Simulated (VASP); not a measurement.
Input of a VASP 6.6.1 run:

Contents of INCAR:

```
ALGO     = Normal         # electronic algorithm
EDIFF    = 1E-6           # SCF threshold, eV
ENCUT    = 500            # plane-wave cutoff, eV
GGA_COMPAT= F            
ISIF     = 2              # what is computed and relaxed
ISMEAR   = -1             # smearing method
LASPH    = T              # aspherical terms in the spheres
LCHARG   = F              # write CHGCAR
LREAL    = F              # projectors in reciprocal space
LWAVE    = F              # write WAVECAR
NBANDS   = 16             # bands
NELM     = 120            # most SCF steps
PREC     = Accurate       # precision mode
SIGMA    = 0.08           # smearing width, eV
```

The input KPOINTS:

```
k-points
0
Gamma
  16 16 16
```

Contents of POSCAR:

```
ZnS
1.0
    0.0000000000      2.0345793067      2.0345793067
    2.0345793067      0.0000000000      2.0345793067
    2.0345793067      2.0345793067      0.0000000000
Zn S
1 1
Direct
    0.0000000000      0.0000000000      0.0000000000
    0.5000000000      0.5000000000      0.5000000000
```

Potentials or basis: VASP PAW LDA potentials, release 64 (Zn, S).

Run with:

```console
$ cat potpaw_LDA.64/Zn/POTCAR potpaw_LDA.64/S/POTCAR > POTCAR
$ mpirun -np 1 vasp_std > vasp.out
```

(1) Estimate the band gap on the k mesh.

(2) What does it give for the pressure?

Results:

(1) zero (bands 9 and 10 overlap by 0.80 eV).

(2) 246.1 GPa.

Caveat: the cell stands under pressure; semilocal functionals underestimate gaps, and a narrow one can read as zero.

Run time: the LDA single point behind this (2 atoms in its input) took 52 s on one MPI rank of Intel Xeon 8259CL. The host was shared with other jobs.
